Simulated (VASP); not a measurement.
# SnO2 (Pmn2_1) in VASP: single point with LDA

Aim: the single point of SnO2 with LDA.

All numbers are computed with VASP 6.6.1; they aren't measurements. Logs are shortened: lines on timing, memory, paths and dates and some standing lists are left out, and cuts for length are marked.

## 1. The cell of the first run

Symmetry: Pmn2_1, No. 31, orthorhombic system. Conventional cell: a = 3.189 Å, b = 4.720 Å, c = 4.721 Å, α = 90.00°, β = 90.00°, γ = 90.00°. Within 2.7 Å of Sn (site symmetry m) lie 6 O at 2.04 to 2.07 Å. Within 2.7 Å of O (site symmetry m) lie 3 Sn at 2.06 Å and 1 O at 2.61 Å. Within 2.7 Å of O (site symmetry m) lie 3 Sn at 2.04 to 2.07 Å and 1 O at 2.61 Å.

## 2. Single point, LDA (atoms displaced along several vibrational modes)

The input, INCAR:

```
ALGO = Normal
EDIFF = 1E-7
ENCUT = 520
GGA = CA
ISIF = 2
ISMEAR = 0
LASPH = True
LCHARG = False
LREAL = False
LWAVE = False
NBANDS = 35
NELM = 80
PREC = Accurate
SIGMA = 0.05
```

The input, KPOINTS:

```
k-points
0
Gamma
  6 6 8
```

The input, POSCAR:

```
SnO2
1.0
    4.7201335122      0.0000000000      0.0000000000
    0.0000000000      4.7206343096      0.0000000000
    0.0000000000      0.0000000000      3.1888226875
Sn O
2 4
Direct
    0.4978314689      0.4974954351      0.5000000000
    0.0021729791     -0.0025084053      0.0000000000
    0.2711082439      0.3423305625      0.0000000000
    0.7871379837      0.1762671527      0.5000000000
    0.2288752541      0.8423163582      0.5000000000
    0.7128455143      0.6762813571      0.0000000000
```

Potentials or basis: VASP PAW LDA potentials, release 64 (Sn_d, O).

Launch:

```sh
> cat potpaw_LDA.64/Sn_d/POTCAR potpaw_LDA.64/O/POTCAR > POTCAR
> mpirun -np 1 vasp_std > vasp.out
```

OUTCAR:

```text
EDIFF = 1E-7
   ENCUT = 520
   GGA = CA
   ISIF = 2
   ISMEAR = 0
   LASPH = True
   LREAL = False
   NELM = 80
   PREC = Accurate

 ion  position               nearest neighbor table
   1  0.498  0.497  0.500-   4 2.04   3 2.06   3 2.06   5 2.06   6 2.07   6 2.07   2 3.69   2 3.69
                             2 3.69   2 3.69   2 3.71   2 3.71   2 3.71   2 3.71
   2  0.002  0.997  0.000-   6 2.04   5 2.06   5 2.06   3 2.06   4 2.07   4 2.07   1 3.69   1 3.69
                             1 3.69   1 3.69   1 3.71   1 3.71   1 3.71   1 3.71
   3  0.271  0.342  0.000-   1 2.06   1 2.06   2 2.06
   4  0.787  0.176  0.500-   1 2.04   2 2.07   2 2.07
   5  0.229  0.842  0.500-   2 2.06   2 2.06   1 2.06
   6  0.713  0.676  0.000-   2 2.04   1 2.07   1 2.07

  LATTYP: Found a simple orthorhombic cell.
 ALAT       =     3.1888226875
 B/A-ratio  =     1.4802119700
 C/A-ratio  =     1.4803690177

  Lattice vectors:

 A1 = (   0.0000000000,   0.0000000000,   3.1888226875)
 A2 = (   4.7201335122,   0.0000000000,   0.0000000000)
 A3 = (   0.0000000000,   4.7206343096,   0.0000000000)

Analysis of symmetry for initial positions (statically):
=====================================================================
 Subroutine PRICEL returns:
 Original cell was already a primitive cell.

 Routine SETGRP: Setting up the symmetry group for a
 simple orthorhombic supercell.

 Subroutine GETGRP returns: Found  2 space group operations
 (whereof  2 operations were pure point group operations)
 out of a pool of  8 trial point group operations.

The static configuration has the point symmetry C_1h.

Analysis of symmetry for dynamics (positions and initial velocities):
=====================================================================
 Subroutine PRICEL returns:
 Original cell was already a primitive cell.

 Routine SETGRP: Setting up the symmetry group for a
 simple orthorhombic supercell.

 Subroutine GETGRP returns: Found  2 space group operations
 (whereof  2 operations were pure point group operations)
 out of a pool of  8 trial point group operations.

The dynamic configuration has the point symmetry C_1h.

 Subroutine INISYM returns: Found  2 space group operations
 (whereof  2 operations are pure point group operations),
 and found     1 'primitive' translations
[... 102 lines left out ...]
   NELM   =     80;   NELMIN=  2; NELMDL= -5     # of ELM steps
   EDIFF  = 0.1E-06   stopping-criterion for ELM
   LREAL  =      F    real-space projection
   EDIFFG = 0.1E-05   stopping-criterion for IOM
   NSW    =      0    number of steps for IOM
   IBRION =     -1    ionic relax: 0-MD 1-quasi-New 2-CG
   NFREE  =      0    steps in history (QN), initial steepest desc. (CG)
   ISIF   =      2    stress and relaxation
   ISYM   =      2    0-nonsym 1-usesym 2-fastsym
   POTIM  = 0.5000    time-step for ionic-motion
   TEBEG  =    0.0;   TEEND  =   0.0 temperature during run
   PSTRESS=    0.0 pullay stress
   NELECT =      52.0000    total number of electrons
   NUPDOWN=      -1.0000    fix difference up-down
   EMIN   =  10.00;   EMAX   =-10.00  energy-range for DOS
   EFERMI =   0.00;   METHOD = LEGACY
   ISMEAR =     0;   SIGMA  =   0.05  broadening in eV -4-tet -1-fermi 0-gaus
   EFERMI_NEDOS =   21; number of points for ismear=-14 and -15
   IALGO  =     38    algorithm
   IMIX   =      4    mixing-type and parameters
     AMIX     =   0.40;   BMIX     =  1.00
     AMIX_MAG =   1.60;   BMIX_MAG =  1.00
  volume/ion in A,a.u.               =      11.84        79.92
  Fermi-wavevector in a.u.,A,eV,Ry     =   1.475302  2.787917 29.613299  2.176516
  Thomas-Fermi vector in A             =   2.589968
   LORBIT       =      0    0 simple, 1 ext, 2 COOP (PROOUT), +10 PAW based schemes
   GGA     = CA    functional components
   LHFCALC =     F    Hartree Fock is set to
   AEXX    =    0.0000 exact exchange contribution
   IVDW    =     0    specifies the selected vdW correction
   LEPSILON=     F    determine dielectric tensor
   LRPA    =     F    only Hartree local field effects (RPA)
 non-spin polarized calculation
 Gauss-broadening in eV      SIGMA  =   0.05
  energy-cutoff  :      520.00
  volume of cell :       71.05
 maximum number of plane-waves:      1933
 NGX is ok and might be reduce to    36

 number of electron      51.9999989 magnetization

 Free energy of the ion-electron system (eV)
  ---------------------------------------------------
  ext. energy  EPLUGINS =         0.00000000
  ---------------------------------------------------
  free energy    TOTEN  =       -42.21285963 eV

  energy without entropy =      -42.21285963  energy(sigma->0) =      -42.21285963

 E-fermi :   6.0400     XC(G=0): -11.8542

 val. band max:        5.7728337356   @ k =   0.1667   0.0000   0.0000
 cond. band min:       7.1639711560   @ k =   0.0000   0.0000   0.0000
 fundamental gap:      1.3911374205
 Fermi energy:         6.0399533685

 k-point     1 :       0.0000    0.0000    0.0000
  band No.  band energies     occupation
      1     -15.0327      2.00000
      2     -14.2758      2.00000
      3     -14.0210      2.00000
      4     -14.0004      2.00000
      5     -13.9888      2.00000
      6     -13.9151      2.00000
[... 901 lines left out ...]
     34      18.1645      0.00000
     35      18.8757      0.00000

 [... further k-points ...]

------------------------ aborting loop because EDIFF is reached ----------------------------------------

  FORCE on cell =-STRESS in cart. coord.  units (eV):
  Direction    XX          YY          ZZ          XY          YZ          ZX
  --------------------------------------------------------------------------------------
  -------------------------------------------------------------------------------------
  Total       -0.6296671      0.1031827     -0.0408593     -0.0000475      0.0000000      0.0000000
  in kB      -14.1983071      2.3266586     -0.9213331     -0.0010714      0.0000000      0.0000000
  external PRESSURE =      -4.2643272 kB  Pullay stress =       0.0000000 kB

 VOLUME and BASIS-vectors are now :
 -----------------------------------------------------------------------------
  energy-cutoff  :      520.00
  volume of cell :       71.05
      direct lattice vectors                 reciprocal lattice vectors
     4.720133512  0.000000000  0.000000000     0.211858414  0.000000000  0.000000000
     0.000000000  4.720634310  0.000000000     0.000000000  0.211835939  0.000000000
     0.000000000  0.000000000  3.188822688     0.000000000  0.000000000  0.313595360

 POSITION                                       TOTAL-FORCE (eV/Angst)
 -----------------------------------------------------------------------------------
      2.34983      2.34849      1.59441         0.100381      0.258610      0.000000
      0.01026      4.70879      0.00000        -0.100911      0.259189      0.000000
      1.27967      1.61602      0.00000         0.228903     -0.190153      0.000000
      3.71540      0.83209      1.59441         0.069520     -0.068781      0.000000
      1.08032      3.97627      1.59441        -0.228635     -0.189822      0.000000
      3.36473      3.19248      0.00000        -0.069259     -0.069042      0.000000
 -----------------------------------------------------------------------------------
    total drift:                                0.000000     -0.000087     -0.000002

  FREE ENERGIE OF THE ION-ELECTRON SYSTEM (eV)
  ---------------------------------------------------
  free  energy   TOTEN  =       -42.2128596298 eV

  energy  without entropy=      -42.2128596298  energy(sigma->0) =      -42.21285963
```

OSZICAR:

```text
N       E                     dE             d eps       ncg     rms          rms(c)
DAV:   1     0.626391373244E+03    0.62639E+03   -0.25519E+04  7823   0.234E+03
DAV:   2     0.522729779361E+02   -0.57412E+03   -0.54032E+03  7512   0.608E+02
DAV:   3    -0.432990617164E+02   -0.95572E+02   -0.93722E+02  7677   0.208E+02
DAV:   4    -0.482212997469E+02   -0.49222E+01   -0.48854E+01  8836   0.506E+01
DAV:   5    -0.483513852000E+02   -0.13009E+00   -0.12989E+00  8729   0.871E+00    0.157E+01
DAV:   6    -0.422804800630E+02    0.60709E+01   -0.16873E+01 11307   0.648E+01    0.638E+00
DAV:   7    -0.423075142508E+02   -0.27034E-01   -0.19888E+00  8047   0.794E+00    0.317E+00
DAV:   8    -0.422277739692E+02    0.79740E-01   -0.22166E-01 10875   0.425E+00    0.732E-01
DAV:   9    -0.422127265556E+02    0.15047E-01   -0.34250E-02 11677   0.304E+00    0.128E-01
DAV:  10    -0.422128466816E+02   -0.12013E-03   -0.34715E-03  9471   0.497E-01    0.512E-02
DAV:  11    -0.422128589804E+02   -0.12299E-04   -0.14874E-04 11407   0.139E-01    0.219E-02
DAV:  12    -0.422128619488E+02   -0.29683E-05   -0.15416E-05  8188   0.258E-02    0.142E-02
DAV:  13    -0.422128595509E+02    0.23979E-05   -0.74080E-06 10106   0.385E-02    0.129E-03
DAV:  14    -0.422128596298E+02   -0.78935E-07   -0.97675E-07  8787   0.601E-03
   1 F= -.42212860E+02 E0= -.42212860E+02  d E =-.939351E-16
```

Wall time 6.5 min (1 thread of Intel Xeon 8259CL, shared host); peak memory 0.26 GiB.

What came out:

| Quantity | Value |
| --- | --- |
| Free energy | -42.2129 eV |
| Pressure | -0.4 GPa |
| Largest force | 0.298 eV/Å |
| Band gap on the k mesh | 1.39 eV |

Forces on the atoms (eV/Å):
```
Sn   0.100  0.259  0.000
Sn  -0.101  0.259  0.000
O    0.229 -0.190  0.000
O    0.070 -0.069  0.000
O   -0.229 -0.190  0.000
O   -0.069 -0.069  0.000
```

Caveat: the cell differs from its parent crystal (atoms displaced along several vibrational modes); spin-orbit coupling is left out, which moves the levels of the heavy elements.
